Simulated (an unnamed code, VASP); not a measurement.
O: VASP beside the unnamed code

INCAR

```
ALGO     = Normal         # electronic algorithm
EDIFF    = 1E-6           # SCF threshold, eV
ENCUT    = 600            # plane-wave cutoff, eV
GGA      = PS             # functional
GGA_COMPAT= F            
ISIF     = 2              # what is computed and relaxed
ISMEAR   = 0              # smearing method
LASPH    = T              # aspherical terms in the spheres
LCHARG   = F              # write CHGCAR
LREAL    = F              # projectors in reciprocal space
LWAVE    = F              # write WAVECAR
NBANDS   = 13             # bands
NELM     = 120            # most SCF steps
PREC     = Accurate       # precision mode
SIGMA    = 0.15           # smearing width, eV
```

File KPOINTS:

```
k-points
0
Gamma
  20 20 20
```

File POSCAR:

```
O
1.0
    0.0000000000      1.6973584911      4.5784995314
    1.7031778763      0.0000000000      4.5784995314
    1.7031778763      1.6973584911      0.0000000000
O
2
Direct
    0.0675080576      0.0675080576      0.9324919424
    0.9324919424      0.9324919424      0.0675080576
```

Input for the unnamed code:

```yaml
crystal:
  lattice:
    - [0.0, 1.6973584911, 4.5784995314]
    - [1.7031778763, 0.0, 4.5784995314]
    - [1.7031778763, 1.6973584911, 0.0]
  atoms:
    - { symbol: O, position: [0.0675080576, 0.0675080576, 0.9324919424] }
    - { symbol: O, position: [0.9324919424, 0.9324919424, 0.0675080576] }
basis:
  ecutwfc: 520.0
kpoints:
  mp_grid: { grid: [20, 20, 20] }
hamiltonian:
  xc: pbesol
scf:
  occupations: { method: gaussian, width: 0.15 }
output:
  forces: true
  stress: true
  eigenvalues: true
```

Alike in both runs: task single point; functional PBEsol; k mesh 20 × 20 × 20; occupations gaussian, width 0.15 eV; no spin polarisation.

|  | VASP | unnamed code |
| --- | --- | --- |
| version | VASP 6.6.1 | unnamed code |
| potentials or method | VASP PAW PBE potentials, release 64 (O) | scalar-relativistic, plane waves, PAW |
| plane-wave cutoff (eV) | 600 | 520 |
| valence electrons in the cell | 12 | 12 |

```tsv
	VASP	unnamed code	unnamed code less VASP
gap on the k mesh at the Fermi level (eV)	none	none	-
pressure (GPa)	-4.6	-7.0	-2.38
traceless stress, the component that is largest in VASP (GPa)	-2.80	-8.12	-5.322
rms of the force components (eV/Å)	0.528	1.164	+0.6364
```

VASP's potentials were made for PBE, not for PBEsol. Atom by atom the forces differ by 0.636 eV/Å (rms over components). A gap of «none» marks a metal or a gap that the smearing closes. With one functional, cell and mesh, what is left measures potentials, basis and numerics.

Noted on VASP's run: the standard files for N, O and F lose accuracy on very short bonds; spin is off for a triplet molecule.

Time and hardware:

|  | VASP | unnamed code |
| --- | --- | --- |
| wall time | not given | 16 s |
| run on | 1 core | 1 thread |
| processor | virtual AMD Turin | Arm Neoverse V2 |
| launch command | `mpirun -np 1 vasp_std > vasp.out` | `dft run input.yaml --threads 1 --pin off --max-ram 2048MiB --backend cpu --events-out ev --progress --plain --runs-dir out` |

Each run was timed once on a shared host, so it is rough. A time includes anything else that the run computed. The unnamed code was a development build. These times show the scale of the cost.
